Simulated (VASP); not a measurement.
A run of VASP 6.6.1 is set up as follows.

The input INCAR:

```
ALGO = Normal
EDIFF = 1E-8
ENCUT = 520
GGA = CA
GGA_COMPAT = F
ISIF = 2
ISMEAR = 0
KPAR = 4
LASPH = T
LCHARG = F
LEFG = T
LREAL = F
LWAVE = F
NBANDS = 86
NELM = 120
PREC = Accurate
SIGMA = 0.01
```

The input KPOINTS:

```
k-points
0
Gamma
  6 6 6
```

POSCAR

```
Cs2NaAlF6
1.0
    3.0007634151      1.7324915655      9.6938980069
   -3.0007634151      1.7324915655      9.6938980069
    0.0000000000     -3.4649831310      9.6938980069
Cs Na Al F
4 2 2 12
Direct
    0.7807577792      0.7807577792      0.7807577792
    0.2192422208      0.2192422208      0.2192422208
    0.6276880368      0.6276880368      0.6276880368
    0.3723119632      0.3723119632      0.3723119632
    0.0979607478      0.0979607478      0.0979607478
    0.9020392522      0.9020392522      0.9020392522
    0.5000000000      0.5000000000      0.5000000000
    0.0000000000      0.0000000000      0.0000000000
    0.1026725707      0.6838135479      0.1026725707
    0.1026725707      0.1026725707      0.6838135479
    0.6838135479      0.1026725707      0.1026725707
    0.8973274293      0.3161864521      0.8973274293
    0.3161864521      0.8973274293      0.8973274293
    0.8973274293      0.8973274293      0.3161864521
    0.3212671558      0.7511122797      0.3212671558
    0.3212671558      0.3212671558      0.7511122797
    0.7511122797      0.3212671558      0.3212671558
    0.6787328442      0.2488877203      0.6787328442
    0.2488877203      0.6787328442      0.6787328442
    0.6787328442      0.6787328442      0.2488877203
```

Potentials or basis: VASP PAW LDA potentials, release 64 (Cs_sv, Na_pv, Al, F).

Command:

```sh
$ cat potpaw_LDA.64/Cs_sv/POTCAR potpaw_LDA.64/Na_pv/POTCAR potpaw_LDA.64/Al/POTCAR potpaw_LDA.64/F/POTCAR > POTCAR
$ mpirun -np 4 vasp_std > vasp.out
```

Estimate the largest force.

0.072 eV/Å.

Predict the pressure.

0.2 GPa.

Forces on the atoms (eV/Å):
```
Cs   0.000  0.000 -0.004
Cs   0.000  0.000  0.004
Cs   0.000  0.000 -0.003
Cs   0.000  0.000  0.003
Na   0.000  0.000  0.015
Na   0.000  0.000 -0.015
Al   0.000  0.000  0.000
Al   0.000  0.000  0.000
F    0.052 -0.030 -0.040
F    0.000  0.060 -0.040
F   -0.052 -0.030 -0.040
F   -0.052  0.030  0.040
F    0.052  0.030  0.040
F    0.000 -0.060  0.040
F   -0.045  0.026 -0.034
F    0.000 -0.052 -0.034
F    0.045  0.026 -0.034
F    0.045 -0.026  0.034
F   -0.045 -0.026  0.034
F    0.000  0.052  0.034
```

Caveat: without QUAD_EFG the Cq values of the log hold for a quadrupole moment of 1 mb, not for the nuclei.

Time and hardware: the VASP run behind this (20 atoms in its input) took 17 min on 4 MPI ranks of Intel Xeon Platinum 8259CL (Skylake/Cascade Lake). The host was shared with other jobs, which can slow a run.
